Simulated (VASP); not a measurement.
Crystal: SnSe2.

```
CELL_PARAMETERS angstrom
3.84190 0.00000 0.00000
-1.92095 3.32718 0.00000
0.00000 0.00000 6.48588
ATOMIC_POSITIONS crystal
Sn 0.00000 0.00000 0.00000
Se 0.66667 0.33333 0.75710
Se 0.33333 0.66667 0.24290
```

```yaml
Program: VASP 6.6.1
Task: relaxation of cell and atoms
Functional: PBEsol
Potentials_or_basis: VASP PAW PBE potentials, release 64 (Sn_d, Se)
Cutoff: 600 eV
k_mesh: 12 × 12 × 4
Occupations: gaussian, width 0.02 eV
Spin: no spin polarisation
```

At the start: pressure -0.7 GPa; volume 27.64 Å³/atom.

Question: Where does the relaxation end?

Answer: Over 16 steps the energy falls by 4.6 meV/atom and the volume is 25.86 Å³/atom (-6.4 %); space group P-3m1 (No. 164, to 0.1 Å) before and after.

The path:
| step | energy change (eV) | largest force (eV/Å) | pressure (GPa) | volume (Å³) |
| --- | --- | --- | --- | --- |
| 1 | 0.0000 | 0.0639 | -0.69 | 82.91 |
| 2 | -0.0034 | 0.1546 | 0.29 | 81.50 |
| 3 | -0.0035 | 0.1429 | 0.17 | 81.67 |
| 4 | -0.0050 | 0.0572 | -0.01 | 81.56 |
| 5 | -0.0051 | 0.0326 | -0.07 | 81.53 |
| 6 | -0.0057 | 0.0319 | -0.07 | 81.36 |
| 7 | -0.0075 | 0.0301 | -0.07 | 80.86 |
| 8 | -0.0106 | 0.0283 | -0.04 | 79.85 |
| 9 | -0.0138 | 0.0296 | 0.13 | 77.83 |
| 10 | -0.0138 | 0.0291 | 0.17 | 77.47 |
| 11 | -0.0082 | 0.1942 | -1.14 | 78.22 |
| 12 | -0.0139 | 0.0014 | 0.01 | 77.56 |
| 13 | -0.0139 | 0.0009 | 0.01 | 77.56 |
| 14 | -0.0125 | 0.0985 | -0.58 | 77.89 |
| 15 | -0.0139 | 0.0003 | 0.01 | 77.56 |
| 16 | -0.0139 | 0.0040 | 0.01 | 77.57 |

Final structure:
```yaml
crystal:
  lattice:
    - [3.81933, 0.00000, 0.00000]
    - [-1.90967, 3.30764, 0.00000]
    - [0.00000, 0.00000, 6.14060]
  atoms:
    - { symbol: Sn, position: [0.00000, 0.00000, 0.00000] }
    - { symbol: Se, position: [0.66667, 0.33333, 0.74123] }
    - { symbol: Se, position: [0.33333, 0.66667, 0.25876] }
```

Caveat: the PAW data sets were made with another functional, which shifts forces and pressure a little; this functional lacks dispersion, which binds layers or chains, so the pressure and a relaxed spacing across them are unreliable.

Run time: the PBEsol cell relaxation behind this (3 atoms in its input) took 17 min on one MPI rank of AMD EPYC 7R32 (Zen 2). Launch command: `mpirun -np 1 vasp_std > vasp.out`. The host was shared, so the time is rough.
